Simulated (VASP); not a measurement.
# Bi2TeSe2 (R-3m) in VASP: further runs

The runs below take Bi2TeSe2 through single point, with r2SCAN.

Everything below comes from runs of VASP 6.6.1. Logs are shortened: lines on timing, memory, paths and dates and some standing lists are left out, and cuts for length are marked.

**1. The cell of the first run**

The structure is trigonal, space group R-3m (No. 166). Conventional cell: a = 4.058 Å, b = 4.058 Å, c = 29.574 Å, α = 90.00°, β = 90.00°, γ = 120.00°. Within 3.8 Å of Bi (site symmetry 3m) lie 3 Se at 2.89 Å and 3 Te at 3.03 Å. Within 4.1 Å of Te (site symmetry -3m) lie 6 Bi at 3.03 Å and 6 Te at 4.06 Å. Within 3.8 Å of Se (site symmetry 3m) lie 3 Bi at 2.89 Å and 3 Se at 3.54 Å.

**2. Single point, r2SCAN (strain -0.030 along x and y, +0.015 along z)**

POSCAR

```
Bi2TeSe2
1.0
    2.0287562046      1.1713029409      9.8580149500
   -2.0287562046      1.1713029409      9.8580149500
    0.0000000000     -2.3426058817      9.8580149500
Bi Te Se
2 1 2
Direct
    0.3980600000      0.3980600000      0.3980600000
    0.6019400000      0.6019400000      0.6019400000
    0.0000000000      0.0000000000      0.0000000000
    0.2116000000      0.2116000000      0.2116000000
    0.7884000000      0.7884000000      0.7884000000
```

INCAR.step1

```
SYSTEM = Bi2TeSe2
PREC = Accurate
ENCUT = 520
ISMEAR = 0
SIGMA = 0.05
LREAL = .False.
LASPH = .True.
NELM = 100
NBANDS = 32
GGA = PE
ALGO = Normal
EDIFF = 1E-4
LWAVE = .True.
LCHARG = .False.
```

INCAR.step2

```
SYSTEM = Bi2TeSe2
PREC = Accurate
ENCUT = 520
EDIFF = 1E-6
ISMEAR = 0
SIGMA = 0.05
LREAL = .False.
LASPH = .True.
NELM = 100
ALGO = Normal
ISIF = 2
LWAVE = .False.
LCHARG = .False.
METAGGA = R2SCAN
LMIXTAU = .True.
NBANDS = 32
ISTART = 1
```

KPOINTS

```
Automatic mesh
0
Gamma
  6 6 6
  0 0 0
```

Potentials or basis: VASP PAW PBE potentials, release 64 (Bi_d, Te, Se).

Command:

```
$ cat potpaw_PBE.64/Bi_d/POTCAR potpaw_PBE.64/Te/POTCAR potpaw_PBE.64/Se/POTCAR > POTCAR
$ cp INCAR.step1 INCAR
$ mpirun -np 1 vasp_std > vasp.out
$ cp INCAR.step2 INCAR
$ mpirun -np 1 vasp_std > vasp.out
```

OUTCAR:

```text
SYSTEM = Bi2TeSe2
   PREC = Accurate
   ENCUT = 520
   EDIFF = 1E-6
   ISMEAR = 0
   LREAL = .False.
   LASPH = .True.
   NELM = 100
   ISIF = 2
   METAGGA = R2SCAN
   ISTART = 1

 ion  position               nearest neighbor table
   1  0.398  0.398  0.398-   5 2.89   5 2.89   5 2.89   3 3.03   3 3.03   3 3.03
   2  0.602  0.602  0.602-   4 2.89   4 2.89   4 2.89   3 3.03   3 3.03   3 3.03
   3  0.000  0.000  0.000-   2 3.03   2 3.03   1 3.03   1 3.03   2 3.03   1 3.03
   4  0.212  0.212  0.212-   2 2.89   2 2.89   2 2.89
   5  0.788  0.788  0.788-   1 2.89   1 2.89   1 2.89

  LATTYP: Found a trigonal (rhomboedric) cell.
 ALAT       =    10.1325347802
 COS(alpha) =     0.9198223152

  Lattice vectors:

 A1 = (   2.0287562046,   1.1713029409,   9.8580149500)
 A2 = (  -2.0287562046,   1.1713029409,   9.8580149500)
 A3 = (   0.0000000000,  -2.3426058817,   9.8580149500)

Analysis of symmetry for initial positions (statically):
=====================================================================
 Subroutine PRICEL returns:
 Original cell was already a primitive cell.

 Routine SETGRP: Setting up the symmetry group for a
 trigonal (rhombohedral) supercell.

 Subroutine GETGRP returns: Found 12 space group operations
 (whereof 12 operations were pure point group operations)
 out of a pool of 12 trial point group operations.

The static configuration has the point symmetry D_3d.

Analysis of symmetry for dynamics (positions and initial velocities):
=====================================================================
 Subroutine PRICEL returns:
 Original cell was already a primitive cell.

 Routine SETGRP: Setting up the symmetry group for a
 trigonal (rhombohedral) supercell.

 Subroutine GETGRP returns: Found 12 space group operations
 (whereof 12 operations were pure point group operations)
 out of a pool of 12 trial point group operations.

The dynamic configuration has the point symmetry D_3d.

 Subroutine INISYM returns: Found 12 space group operations
 (whereof 12 operations are pure point group operations),
 and found     1 'primitive' translations

----------------------------------------------------------------------------------------

                                     Primitive cell

  volume of cell :     140.5529

  direct lattice vectors                    reciprocal lattice vectors
     2.028756205  1.171302941  9.858014950     0.246456424  0.142291683  0.033813434
    -2.028756205  1.171302941  9.858014950    -0.246456424  0.142291683  0.033813434
[... 95 lines left out ...]
   IBRION =     -1    ionic relax: 0-MD 1-quasi-New 2-CG
   NFREE  =      0    steps in history (QN), initial steepest desc. (CG)
   ISIF   =      2    stress and relaxation
   ISYM   =      2    0-nonsym 1-usesym 2-fastsym
   POTIM  = 0.5000    time-step for ionic-motion
   TEBEG  =    0.0;   TEEND  =   0.0 temperature during run
   PSTRESS=    0.0 pullay stress
   NELECT =      48.0000    total number of electrons
   NUPDOWN=      -1.0000    fix difference up-down
   EMIN   =  10.00;   EMAX   =-10.00  energy-range for DOS
   EFERMI =   0.00;   METHOD = LEGACY
   ISMEAR =     0;   SIGMA  =   0.05  broadening in eV -4-tet -1-fermi 0-gaus
   EFERMI_NEDOS =   21; number of points for ismear=-14 and -15
   IALGO  =     38    algorithm
   IMIX   =      4    mixing-type and parameters
     AMIX     =   0.40;   BMIX     =  1.00
     AMIX_MAG =   1.60;   BMIX_MAG =  1.00
  volume/ion in A,a.u.               =      28.11       189.70
  Fermi-wavevector in a.u.,A,eV,Ry     =   1.144305  2.162424 17.815945  1.309435
  Thomas-Fermi vector in A             =   2.280998
   LORBIT       =      0    0 simple, 1 ext, 2 COOP (PROOUT), +10 PAW based schemes
   METAGGA = R2SCAN    functional components
   LHFCALC =     F    Hartree Fock is set to
   AEXX    =    0.0000 exact exchange contribution
   IVDW    =     0    specifies the selected vdW correction
   LEPSILON=     F    determine dielectric tensor
   LRPA    =     F    only Hartree local field effects (RPA)
 non-spin polarized calculation
 Gauss-broadening in eV      SIGMA  =   0.05
  energy-cutoff  :      520.00
  volume of cell :      140.55
 maximum number of plane-waves:      3817
 NGX is ok and might be reduce to    80

 number of electron      47.9999997 magnetization

 Free energy of the ion-electron system (eV)
  ---------------------------------------------------
  ext. energy  EPLUGINS =         0.00000000
  ---------------------------------------------------
  free energy    TOTEN  =      -172.01159605 eV

  energy without entropy =     -172.01159605  energy(sigma->0) =     -172.01159605

 E-fermi :   6.5287     XC(G=0): -10.3042

 val. band max:        6.2224662510   @ k =   0.0000   0.0000   0.0000
 cond. band min:       7.1102430857   @ k =   0.0000   0.0000   0.0000
 fundamental gap:      0.8877768347
 Fermi energy:         6.5287181273

 k-point     1 :       0.0000    0.0000    0.0000
  band No.  band energies     occupation
      1     -17.9216      2.00000
      2     -17.9216      2.00000
      3     -17.9163      2.00000
      4     -17.9163      2.00000
      5     -17.8967      2.00000
      6     -17.8928      2.00000
[... 829 lines left out ...]
     31      11.7570      0.00000
     32      12.6366      0.00000

 [... further k-points ...]

------------------------ aborting loop because EDIFF is reached ----------------------------------------

  FORCE on cell =-STRESS in cart. coord.  units (eV):
  Direction    XX          YY          ZZ          XY          YZ          ZX
  --------------------------------------------------------------------------------------
  -------------------------------------------------------------------------------------
  Total        6.8705819      6.8705819      5.7024134      0.0000000      0.0000000      0.0000000
  in kB       78.3184869     78.3184869     65.0024109      0.0000000      0.0000000      0.0000000
  external PRESSURE =      73.8797949 kB  Pullay stress =       0.0000000 kB

 VOLUME and BASIS-vectors are now :
 -----------------------------------------------------------------------------
  energy-cutoff  :      520.00
  volume of cell :      140.55
      direct lattice vectors                 reciprocal lattice vectors
     2.028756205  1.171302941  9.858014950     0.246456424  0.142291683  0.033813434
    -2.028756205  1.171302941  9.858014950    -0.246456424  0.142291683  0.033813434
     0.000000000 -2.342605882  9.858014950     0.000000000 -0.284583366  0.033813434

 POSITION                                       TOTAL-FORCE (eV/Angst)
 -----------------------------------------------------------------------------------
      0.00000      0.00000     11.77224         0.000000      0.000000      2.158818
      0.00000      0.00000     17.80180         0.000000     -0.000000     -2.158818
      0.00000      0.00000      0.00000         0.000000      0.000000     -0.000000
      0.00000      0.00000      6.25787         0.000000      0.000000      0.559390
      0.00000      0.00000     23.31618         0.000000     -0.000000     -0.559390
 -----------------------------------------------------------------------------------
    total drift:                               -0.000000     -0.000000     -0.000000

  FREE ENERGIE OF THE ION-ELECTRON SYSTEM (eV)
  ---------------------------------------------------
  free  energy   TOTEN  =      -172.0115960507 eV

  energy  without entropy=     -172.0115960507  energy(sigma->0) =     -172.01159605
```

Run time: 32 min. Hardware: 1 thread of Intel Xeon 6975P-C (Granite Rapids), shared host; peak memory 1.1 GiB.

Results:

```yaml
Free_energy: -172.0116 eV
Pressure: 7.4 GPa
Largest_force: 2.159 eV/Å
Band_gap_on_the_k_mesh: 0.89 eV
```

Forces on the atoms (eV/Å):
```
Bi   0.000  0.000  2.159
Bi   0.000  0.000 -2.159
Te   0.000  0.000  0.000
Se   0.000  0.000  0.559
Se   0.000  0.000 -0.559
```

Stress tensor (GPa, compression positive):
```
7.83 0.00 0.00
0.00 7.83 0.00
0.00 0.00 6.50
```

Caveat: the cell differs from its parent crystal (strain -0.030 along x and y, +0.015 along z); the cell stands under pressure; the PAW data sets were made with another functional, which shifts forces and pressure a little; spin-orbit coupling is left out, which moves the levels of the heavy elements. A k mesh can miss the band edges.

(Part 1 of 2 ends here.)
